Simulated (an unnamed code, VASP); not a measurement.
**BN in VASP and in the unnamed code**

The input INCAR:

```
SYSTEM = BN
PREC     = Accurate       ! precision mode
ENCUT    = 520            ! plane-wave cutoff, eV
EDIFF    = 1E-7           ! SCF threshold, eV
ISMEAR   = 0              ! smearing method
SIGMA    = 0.05           ! smearing width, eV
LREAL    = .FALSE.        ! projectors in reciprocal space
LASPH    = .TRUE.         ! aspherical terms in the spheres
NELM     = 60             ! most SCF steps
ALGO     = Normal         ! electronic algorithm
ISIF     = 2              ! what is computed and relaxed
LWAVE    = .FALSE.        ! write WAVECAR
LCHARG   = .TRUE.         ! write CHGCAR
GGA      = PE             ! functional
LELF     = .TRUE.         ! ELF
LVHAR    = .TRUE.       
NBANDS   = 36             ! bands
```

File KPOINTS:

```
regular mesh
0
G
  10 10 2
  0 0 0
```

POSCAR

```
BN
1.0
    1.8123485118     -1.8123485118      0.0000000000
    1.8123485118      0.0000000000     -1.8123485118
    7.8267443166      7.8267443166      7.8267443166
B N
6 6
Direct
    1.0000000000      0.0000000000      0.3666032833
    0.3333333333      0.3333333333      0.2122310063
    0.6666666667      0.6666666667      0.5209755602
    1.0000000000      1.0000000000      0.8297201141
    0.3333333333      0.3333333333      0.6753478372
    0.6666666667      0.6666666667      0.0578587294
    0.6666666667      0.6666666667      0.4051963525
    0.0000000000      0.0000000000      0.2508240756
    0.3333333333      0.3333333333      0.5595686295
    0.6666666667      0.6666666667      0.8683131834
    0.0000000000      0.0000000000      0.7139409064
    0.3333333333      0.3333333333      0.0964517986
```

Input for the unnamed code:

```yaml
crystal:
  lattice:
    - [1.8123485118, -1.8123485118, 0.0]
    - [1.8123485118, 0.0, -1.8123485118]
    - [7.8267443166, 7.8267443166, 7.8267443166]
  atoms:
    - { symbol: B, position: [1.0, 0.0, 0.3666032833] }
    - { symbol: B, position: [0.3333333333, 0.3333333333, 0.2122310063] }
    - { symbol: B, position: [0.6666666667, 0.6666666667, 0.5209755602] }
    - { symbol: B, position: [1.0, 1.0, 0.8297201141] }
    - { symbol: B, position: [0.3333333333, 0.3333333333, 0.6753478372] }
    - { symbol: B, position: [0.6666666667, 0.6666666667, 0.0578587294] }
    - { symbol: "N", position: [0.6666666667, 0.6666666667, 0.4051963525] }
    - { symbol: "N", position: [0.0, 0.0, 0.2508240756] }
    - { symbol: "N", position: [0.3333333333, 0.3333333333, 0.5595686295] }
    - { symbol: "N", position: [0.6666666667, 0.6666666667, 0.8683131834] }
    - { symbol: "N", position: [0.0, 0.0, 0.7139409064] }
    - { symbol: "N", position: [0.3333333333, 0.3333333333, 0.0964517986] }
basis:
  ecutwfc: 420
kpoints:
  mp_grid: { grid: [10, 10, 2] }
hamiltonian:
  xc: pbe
scf:
  occupations: { method: gaussian, width: 0.05 }
output:
  forces: true
  stress: true
  eigenvalues: true
```

Alike in both runs: task single point; functional PBE; k mesh 10 × 10 × 2; occupations gaussian, width 0.05 eV; no spin polarisation.

|  | VASP | unnamed code |
| --- | --- | --- |
| version | VASP 6.6.1 | unnamed code |
| potentials or method | VASP PAW PBE potentials, release 64 (B, N) | scalar-relativistic, plane waves, PAW |
| plane-wave cutoff (eV) | 520 | 420 |
| valence electrons in the cell | 48 | 48 |

|  | VASP | unnamed code | unnamed code less VASP |
| --- | --- | --- | --- |
| gap on the k mesh at the Fermi level (eV) | 1.18 | 1.18 | -0.001 |
| least direct gap on the mesh (eV) | 1.96 | 1.95 | -0.005 |
| pressure (GPa) | -6.1 | -6.3 | -0.20 |
| traceless stress, the component that is largest in VASP (GPa) | -4.07 | -4.06 | +0.019 |
| rms of the force components (eV/Å) | 0.742 | 0.742 | -0.0008 |

Atom by atom the forces differ by 0.003 eV/Å (rms over components). The functional is the same, so the differences come from potentials, cutoffs and numerics.

How long it took:

- unnamed code: 2.4 s of wall time on 2 threads of an Intel Xeon Platinum 8488C (Sapphire Rapids), started by `dft run input.yaml --threads 2 --pin off --max-ram 5120MiB --backend cpu --events-out ev --progress --plain --runs-dir out`.

Each run was timed once on a host shared with other jobs, which can slow it. A time includes anything else that the run computed. The unnamed code was a development build. These times show the scale of the cost.
